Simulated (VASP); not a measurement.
# Li (P6_3/mmc) in VASP: a series of runs

Aim: see how the results for Li move with the level of theory and the settings. Levels: PBE, RPBE. Tasks: single point.

All numbers are computed with VASP 6.6.1; they aren't measurements. Logs are shortened: lines on timing, memory, paths and dates and some standing lists are left out, and cuts for length are marked.

## 1. The cell of the first run

It takes space group P6_3/mmc (No. 194, hexagonal). Conventional cell: a = 3.034 Å, b = 3.034 Å, c = 10.216 Å, α = 90.00°, β = 90.00°, γ = 120.00°. Li (site symmetry -3m) has 12 Li at 3.03 to 3.10 Å within 4.0 Å. Within 4.0 Å of Li (site symmetry -6m2) lie 12 Li at 3.03 to 3.10 Å.

This isn't the form of Li at room conditions, which is bcc.

## 2. Single point, PBE

INCAR

```
ALGO     = Normal         # electronic algorithm
EDIFF    = 1E-6           # SCF threshold, eV
ENCUT    = 750            # plane-wave cutoff, eV
GGA      = PE             # functional
GGA_COMPAT= F            
ISIF     = 2              # what is computed and relaxed
ISMEAR   = 0              # smearing method
ISYM     = 0            
LASPH    = T              # aspherical terms in the spheres
LCHARG   = F              # write CHGCAR
LREAL    = F              # projectors in reciprocal space
LWAVE    = F              # write WAVECAR
NBANDS   = 14             # bands
NELM     = 120            # most SCF steps
PREC     = Accurate       # precision mode
SIGMA    = 0.1            # smearing width, eV
```

KPOINTS

```
k-points
0
Gamma
  2 3 2
```

POSCAR

```
Li
1.0
    3.0343856762      0.0000000000      0.0000000000
   -1.5171928381      2.6278550805      0.0000000000
    0.0000000000      0.0000000000     10.2162076700
Li
4
Direct
    0.0000000000      0.0000000000      0.0000000000
    0.3333333333      0.6666666667      0.2500000000
    0.0000000000      0.0000000000      0.5000000000
    0.6666666667      0.3333333333      0.7500000000
```

Potentials or basis: VASP PAW PBE potentials, release 64 (Li_sv).

On the command line:

```console
cat potpaw_PBE.64/Li_sv/POTCAR > POTCAR
mpirun -np 1 vasp_std > vasp.out
```

OUTCAR:

```text
EDIFF = 1E-6
   ENCUT = 750
   GGA = PE
   ISIF = 2
   ISMEAR = 0
   ISYM = 0
   LASPH = T
   LREAL = F
   NELM = 120
   PREC = Accurate

 ion  position               nearest neighbor table
   1  0.000  0.000  0.000-
   2  0.333  0.667  0.250-
   3  0.000  0.000  0.500-
   4  0.667  0.333  0.750-

IMPORTANT INFORMATION: All symmetrisations will be switched off!
NOSYMM: (Re-)initialisation of all symmetry stuff for point group C_1.

----------------------------------------------------------------------------------------

                                     Primitive cell

  volume of cell :      81.4633

  direct lattice vectors                    reciprocal lattice vectors
     3.034385676  0.000000000  0.000000000     0.329555998  0.190269244  0.000000000
    -1.517192838  2.627855080  0.000000000     0.000000000  0.380538488  0.000000000
     0.000000000  0.000000000 10.216207670     0.000000000  0.000000000  0.097883680

  length of vectors
     3.034385676  3.034385676 10.216207670     0.380538488  0.380538488  0.097883680

  position of ions in fractional coordinates (direct lattice)
     0.000000000  0.000000000  0.000000000
     0.333333333  0.666666667  0.250000000
     0.000000000  0.000000000  0.500000000
     0.666666667  0.333333333  0.750000000

  ion indices of the primitive-cell ions
   primitive index   ion index
                 1           1
                 2           2
                 3           3
                 4           4

----------------------------------------------------------------------------------------

 KPOINTS: k-points

Automatic generation of k-mesh.
 Grid dimensions read from file:
 generate k-points for:    2    3    2

 Generating k-lattice:

  Cartesian coordinates                     Fractional coordinates (reciprocal lattice)
     0.164777999  0.095134622  0.000000000     0.500000000 -0.000000000  0.000000000
     0.000000000  0.126846163  0.000000000     0.000000000  0.333333333  0.000000000
     0.000000000  0.000000000  0.048941840     0.000000000  0.000000000  0.500000000

  Length of vectors
     0.190269244  0.126846163  0.048941840

  Shift w.r.t. Gamma in fractional coordinates (k-lattice)
     0.000000000  0.000000000  0.000000000

 -----------------------------------------------------------------------------
|                                                                             |
[... 66 lines left out ...]
   EMIN   =  10.00;   EMAX   =-10.00  energy-range for DOS
   EFERMI =   0.00;   METHOD = LEGACY
   ISMEAR =     0;   SIGMA  =   0.10  broadening in eV -4-tet -1-fermi 0-gaus
   EFERMI_NEDOS =   21; number of points for ismear=-14 and -15
   IALGO  =     38    algorithm
   IMIX   =      4    mixing-type and parameters
     AMIX     =   0.40;   BMIX     =  1.00
     AMIX_MAG =   1.60;   BMIX_MAG =  1.00
  volume/ion in A,a.u.               =      20.37       137.44
  Fermi-wavevector in a.u.,A,eV,Ry     =   0.864599  1.633855 10.170777  0.747531
  Thomas-Fermi vector in A             =   1.982719
   LORBIT       =      0    0 simple, 1 ext, 2 COOP (PROOUT), +10 PAW based schemes
   GGA     = PE    functional components
   LHFCALC =     F    Hartree Fock is set to
   AEXX    =    0.0000 exact exchange contribution
   IVDW    =     0    specifies the selected vdW correction
   LEPSILON=     F    determine dielectric tensor
   LRPA    =     F    only Hartree local field effects (RPA)
 non-spin polarized calculation
 Gauss-broadening in eV      SIGMA  =   0.10
  energy-cutoff  :      750.00
  volume of cell :       81.46
 maximum number of plane-waves:      3830
 NGX is ok and might be reduce to    28

 number of electron      12.0000011 magnetization

 Free energy of the ion-electron system (eV)
  ---------------------------------------------------
  ext. energy  EPLUGINS =         0.00000000
  ---------------------------------------------------
  free energy    TOTEN  =        -7.33174566 eV

  energy without entropy =       -7.32373510  energy(sigma->0) =       -7.32774038

 E-fermi :   0.5648     XC(G=0):  -7.0315

 val. band max:        0.4389926511   @ k =   0.0000   0.0000   0.0000
 cond. band min:       0.6277988069   @ k =   0.5000   0.0000   0.0000
 fundamental gap:      0.1888061558
 Fermi energy:         0.5648419452

 k-point     1 :       0.0000    0.0000    0.0000
  band No.  band energies     occupation
      1     -45.9338      2.00000
      2     -45.9270      2.00000
      3     -45.9249      2.00000
      4     -45.9180      2.00000
      5      -2.9505      2.00000
      6      -1.8827      2.00000
      7      -1.8814      2.00000
      8       0.4390      1.92489
      9       3.2745      0.00000
     10       8.0968      0.00000
     11       8.0997      0.00000
     12      13.4423      0.00000
     13      13.4575      0.00000
     14      14.0046      0.00000
[... 105 lines left out ...]
      1     -45.9149      2.00000
      2     -45.9149      2.00000
      3     -45.9108      2.00000
      4     -45.9107      2.00000
      5       0.4389      1.92509
      6       0.4389      1.92508
      7       2.2950      0.00000
      8       2.2950      0.00000
      9       4.3223      0.00000
     10       4.3223      0.00000
     11       5.9263      0.00000
     12       5.9263      0.00000
     13       7.0158      0.00000
     14       7.0158      0.00000

------------------------ aborting loop because EDIFF is reached ----------------------------------------

  FORCE on cell =-STRESS in cart. coord.  units (eV):
  Direction    XX          YY          ZZ          XY          YZ          ZX
  --------------------------------------------------------------------------------------
  -------------------------------------------------------------------------------------
  Total       -0.4413370      0.6361612     -0.5048264     -1.1755776     -0.0000000     -0.0000271
  in kB       -8.6799860     12.5116868     -9.9286628    -23.1206461     -0.0000005     -0.0005328
  external PRESSURE =      -2.0323207 kB  Pullay stress =       0.0000000 kB

 VOLUME and BASIS-vectors are now :
 -----------------------------------------------------------------------------
  energy-cutoff  :      750.00
  volume of cell :       81.46
      direct lattice vectors                 reciprocal lattice vectors
     3.034385676  0.000000000  0.000000000     0.329555998  0.190269244  0.000000000
    -1.517192838  2.627855080  0.000000000     0.000000000  0.380538488  0.000000000
     0.000000000  0.000000000 10.216207670     0.000000000  0.000000000  0.097883680

 POSITION                                       TOTAL-FORCE (eV/Angst)
 -----------------------------------------------------------------------------------
      0.00000      0.00000      0.00000        -0.000016      0.000011     -0.000003
     -0.00000      1.75190      2.55405         0.030274     -0.045474      0.000057
      0.00000      0.00000      5.10810         0.000011     -0.000013     -0.000026
      1.51719      0.87595      7.66216        -0.030268      0.045477     -0.000028
 -----------------------------------------------------------------------------------
    total drift:                                0.000024      0.000032     -0.000002

  FREE ENERGIE OF THE ION-ELECTRON SYSTEM (eV)
  ---------------------------------------------------
  free  energy   TOTEN  =        -7.3317456639 eV

  energy  without entropy=       -7.3237351044  energy(sigma->0) =       -7.32774038
```

OSZICAR:

```text
N       E                     dE             d eps       ncg     rms          rms(c)
DAV:   1     0.460737710078E+02    0.46074E+02   -0.56180E+03   224   0.994E+02
DAV:   2     0.367582693637E+01   -0.42398E+02   -0.41017E+02   272   0.217E+02
DAV:   3    -0.703635125225E+01   -0.10712E+02   -0.10534E+02   430   0.494E+01
DAV:   4    -0.732363590671E+01   -0.28728E+00   -0.28703E+00   310   0.153E+01
DAV:   5    -0.733922073432E+01   -0.15585E-01   -0.15584E-01   370   0.241E+00    0.648E-01
DAV:   6    -0.733428085049E+01    0.49399E-02   -0.31425E-03   358   0.410E-01    0.377E-01
DAV:   7    -0.733171859563E+01    0.25623E-02   -0.45556E-03   448   0.304E-01    0.641E-02
DAV:   8    -0.733176652345E+01   -0.47928E-04   -0.13551E-04   302   0.118E-01    0.605E-02
DAV:   9    -0.733174505761E+01    0.21466E-04   -0.28376E-05   410   0.509E-02    0.392E-03
DAV:  10    -0.733174618169E+01   -0.11241E-05   -0.39786E-06   318   0.146E-02    0.164E-03
DAV:  11    -0.733174566389E+01    0.51780E-06   -0.21431E-07   208   0.523E-03
   1 F= -.73317457E+01 E0= -.73277404E+01  d E =-.801056E-02
```

stdout:

```text
POSCAR found type information on POSCAR Li
 POSCAR found :  1 types and       4 ions
 scaLAPACK will be used
 LDA part: xc-table for (Slater+PW92), standard interpolation
 -----------------------------------------------------------------------------
|                                                                             |
|           W    W    AA    RRRRR   N    N  II  N    N   GGGG   !!!           |
|           W    W   A  A   R    R  NN   N  II  NN   N  G    G  !!!           |
|           W    W  A    A  R    R  N N  N  II  N N  N  G       !!!           |
|           W WW W  AAAAAA  RRRRR   N  N N  II  N  N N  G  GGG   !            |
|           WW  WW  A    A  R   R   N   NN  II  N   NN  G    G                |
|           W    W  A    A  R    R  N    N  II  N    N   GGGG   !!!           |
|                                                                             |
|     Your reciprocal lattice and k-lattice belong to different lattice       |
|     classes:                                                                |
|                                                                             |
|        The reciprocal lattice is hexagonal,                                 |
|        whereas your k-lattice is simple monoclinic.                         |
|                                                                             |
|     Results are often still useful ...                                      |
|                                                                             |
 -----------------------------------------------------------------------------

 POSCAR, INCAR and KPOINTS ok, starting setup
 FFT: planning ... GRIDC
 FFT: planning ... GRID_SOFT
 FFT: planning ... GRID
 WAVECAR not read
 entering main loop
```

Wall time 32 s (1 thread of Intel Xeon 8259CL, shared host); peak memory 0.23 GiB.

Results:

```
Free energy            : -7.3317 eV
Pressure               : -0.2 GPa
Largest force          : 0.055 eV/Å
Band gap on the k mesh : zero (bands 6 and 7 overlap by 3.04 eV)
```

Forces in eV/Å, atoms in the order of the input:
```
Li   0.000  0.000  0.000
Li   0.030 -0.045  0.000
Li   0.000  0.000  0.000
Li  -0.030  0.045  0.000
```

Stress tensor (GPa, compression positive):
```
-0.87 -2.31  0.00
-2.31  1.25  0.00
 0.00  0.00 -0.99
```

Levels at points of the mesh, in eV from the Fermi level:
```csv
k point,band 4,band 5,band 6,band 7,band 8,band 9
"(0.00, 0.00, 0.00)",-46.48,-3.52,-2.45,-2.45,-0.13,2.71
"(0.50, 0.00, 0.00)",-46.48,0.06,0.60,0.77,1.35,3.41
"(0.00, 0.00, 0.50)",-46.49,-3.25,-3.25,-1.17,-1.17,4.39
"(0.50, 0.00, 0.50)",-46.48,0.24,0.24,1.14,1.14,3.72
```

Caveat: the k points lie up to 1.05 Å⁻¹ apart, too coarse for converged energies and pressures of a metal.

## 3. Single point, RPBE

INCAR

```
PREC = Accurate ; ENCUT = 750
EDIFF = 1E-6 ; ISMEAR = -5
SIGMA = 0.1 ; LREAL = F
LASPH = T ; NELM = 120
ALGO = Normal ; ISIF = 2
LWAVE = F ; LCHARG = F
GGA = RP ; NBANDS = 14
ISYM = 0 ; GGA_COMPAT = F
```

KPOINTS

```
regular mesh
0
Gamma
  1 6 2
```

POSCAR is that of step 2.

Potentials or basis: VASP PAW PBE potentials, release 64 (Li_sv).

On the command line:

```console
cat potpaw_PBE.64/Li_sv/POTCAR > POTCAR
mpirun -np 1 vasp_std > vasp.out
```

It took 4.7 min on 1 thread of Intel Xeon 8259CL, shared host; peak memory 0.24 GiB.

The run converged. Its results:

```
Free energy            : -10.6684 eV
Pressure               : -2.6 GPa
Largest force          : 0.080 eV/Å
Band gap on the k mesh : zero (bands 6 and 7 overlap by 3.05 eV)
```

Forces on the atoms (eV/Å):
```
Li   0.000 -0.002  0.055
Li   0.000 -0.002  0.047
Li   0.000  0.001 -0.022
Li   0.000  0.003 -0.080
```

Stress tensor (GPa, compression positive):
```
-9.95  0.00  0.00
 0.00  1.75 -0.10
 0.00 -0.10  0.36
```

Levels at points of the mesh, in eV from the Fermi level:
```tsv
k point	band 2	band 3	band 4	band 5	band 6	band 7	band 8	band 9	band 10	band 11
(0.00, 0.00, 0.00)	-45.79	-45.77	-45.77	-2.68	-1.61	-1.60	0.72	3.57	8.42	8.42
(0.00, 0.50, 0.00)	-45.77	-45.76	-45.76	0.90	1.44	1.61	2.20	4.28	4.35	5.81
(0.00, 0.00, 0.50)	-45.79	-45.77	-45.77	-2.41	-2.41	-0.33	-0.33	5.26	5.26	12.17
(0.00, 0.50, 0.50)	-45.77	-45.76	-45.76	1.08	1.08	1.99	1.99	4.59	4.59	5.42
```

Caveat: the k points lie up to 2.07 Å⁻¹ apart, too coarse for converged energies and pressures of a metal; the PAW data sets were made with another functional, which shifts forces and pressure a little; tetrahedron occupations give inexact forces and stress in metals.

## 4. Single point, PBE

INCAR

```
SYSTEM = Li
PREC = Accurate
ENCUT = 750
EDIFF = 1E-6
ISMEAR = 0
SIGMA = 0.1
LREAL = .FALSE.
LASPH = .TRUE.
NELM = 120
ALGO = Normal
ISIF = 2
LWAVE = .FALSE.
LCHARG = .TRUE.
GGA = PE
LELF = .TRUE.
LVHAR = .TRUE.
NBANDS = 14
ISYM = 0
GGA_COMPAT = .FALSE.
```

KPOINTS

```
Automatic mesh
0
G
  6 2 2
  0 0 0
```

POSCAR is that of step 3.

On the command line:

```console
cat potpaw_PBE.64/Li_sv/POTCAR > POTCAR
mpirun -np 1 vasp_std > vasp.out
```

Wall time 57 s (1 thread of Intel Xeon 8259CL, shared host); peak memory 0.23 GiB.

The run converged. Its results:

| Quantity | Value |
| --- | --- |
| Free energy | -7.2026 eV |
| Pressure | -0.2 GPa |
| Largest force | 0.035 eV/Å |
| Band gap on the k mesh | zero (bands 6 and 7 overlap by 3.04 eV) |

Forces on the atoms (eV/Å):
```
Li   0.000  0.000  0.000
Li   0.031  0.018  0.000
Li   0.000  0.000  0.000
Li  -0.031 -0.018  0.000
```

Stress tensor (GPa, compression positive):
```
-0.18 -0.86  0.00
-0.86  0.82  0.00
 0.00  0.00 -1.22
```

Levels at points of the mesh, in eV from the Fermi level:
```csv
k point,band 1,band 2,band 3,band 4,band 5,band 6,band 7,band 8,band 9,band 10
"(0.00, 0.00, 0.00)",-46.68,-46.67,-46.66,-46.66,-3.68,-2.62,-2.61,-0.29,2.54,7.36
"(0.50, 0.00, 0.00)",-46.66,-46.66,-46.65,-46.65,-0.11,0.42,0.60,1.18,3.25,3.32
"(0.00, 0.50, 0.00)",-46.66,-46.66,-46.65,-46.65,-0.12,0.42,0.60,1.18,3.25,3.32
"(0.50, 0.50, 0.00)",-46.66,-46.66,-46.65,-46.65,-0.12,0.42,0.60,1.18,3.25,3.32
"(0.00, 0.00, 0.50)",-46.67,-46.67,-46.66,-46.66,-3.42,-3.42,-1.34,-1.34,4.22,4.22
"(0.50, 0.00, 0.50)",-46.66,-46.66,-46.65,-46.65,0.06,0.06,0.97,0.97,3.55,3.55
"(0.00, 0.50, 0.50)",-46.66,-46.66,-46.65,-46.65,0.06,0.06,0.97,0.97,3.56,3.56
"(0.50, 0.50, 0.50)",-46.66,-46.66,-46.65,-46.65,0.06,0.06,0.97,0.97,3.56,3.56
```

Caveat: the k points lie up to 1.05 Å⁻¹ apart, too coarse for converged energies and pressures of a metal.

## 5. Single point, PBE

INCAR

```
SYSTEM = Li
PREC     = Accurate       ! precision mode
ENCUT    = 750            ! plane-wave cutoff, eV
EDIFF    = 1E-6           ! SCF threshold, eV
ISMEAR   = 0              ! smearing method
SIGMA    = 0.12           ! smearing width, eV
LREAL    = .False.        ! projectors in reciprocal space
LASPH    = .True.         ! aspherical terms in the spheres
NELM     = 120            ! most SCF steps
ALGO     = Normal         ! electronic algorithm
ISIF     = 2              ! what is computed and relaxed
LWAVE    = .False.        ! write WAVECAR
LCHARG   = .True.         ! write CHGCAR
GGA      = PE             ! functional
LELF     = .True.         ! ELF
LVHAR    = .True.       
NBANDS   = 14             ! bands
GGA_COMPAT= .False.
```

KPOINTS

```
regular mesh
0
Gamma
  6 6 2
  0 0 0
```

POSCAR is that of step 4.

On the command line:

```console
cat potpaw_PBE.64/Li_sv/POTCAR > POTCAR
mpirun -np 1 vasp_std > vasp.out
```

Run time: 61 s. Hardware: 1 thread of Intel Xeon 8259CL, shared host; peak memory 0.25 GiB.

It converged, with:

- Free energy: -7.6085 eV
- Pressure: -0.2 GPa
- Band gap on the k mesh: zero (bands 6 and 7 overlap by 4.15 eV)

Stress tensor (GPa, compression positive):
```
 0.66  0.00  0.00
 0.00  0.66  0.00
 0.00  0.00 -1.87
```

Levels at points of the mesh, in eV from the Fermi level:
| k point | band 3 | band 4 | band 5 | band 6 | band 7 | band 8 | band 9 | band 10 |
| --- | --- | --- | --- | --- | --- | --- | --- | --- |
| (0.00, 0.00, 0.00) | -46.45 | -46.45 | -3.50 | -2.43 | -2.43 | -0.10 | 2.72 | 7.55 |
| (0.50, 0.00, 0.00) | -46.44 | -46.44 | 0.07 | 0.61 | 0.78 | 1.36 | 3.44 | 3.50 |
| (0.00, 0.00, 0.50) | -46.45 | -46.45 | -3.23 | -3.23 | -1.15 | -1.15 | 4.41 | 4.41 |
| (0.50, 0.00, 0.50) | -46.44 | -46.44 | 0.25 | 0.25 | 1.15 | 1.15 | 3.74 | 3.74 |

Caveat: the k points lie up to 0.40 Å⁻¹ apart, too coarse for converged energies and pressures of a metal.

## 6. Summary

```csv
level,k mesh,smearing,gap on the mesh (eV),pressure (GPa),largest force (eV/Å)
PBE,2 × 3 × 2,gaussian 0.1 eV,none,-0.2,0.05
RPBE,1 × 6 × 2,tetrahedron,none,-2.6,0.08
PBE,6 × 2 × 2,gaussian 0.1 eV,none,-0.2,0.04
PBE,6 × 6 × 2,gaussian 0.12 eV,none,-0.2,-
```

Alike in all rows: task single point; potentials or basis VASP PAW PBE potentials, release 64 (Li_sv); no spin polarisation; cell as given; cutoff (eV) 750.

Caveats: all runs use coarse meshes; the PAW data sets were made with another functional, which shifts forces and pressure a little (at least some runs); tetrahedron occupations give inexact forces and stress in metals (at least some runs).

Total energies depend on the potentials used, so only differences within one code and one set of settings carry meaning.

The gap in the log of VASP goes by the Fermi energy; the results here count the filled bands.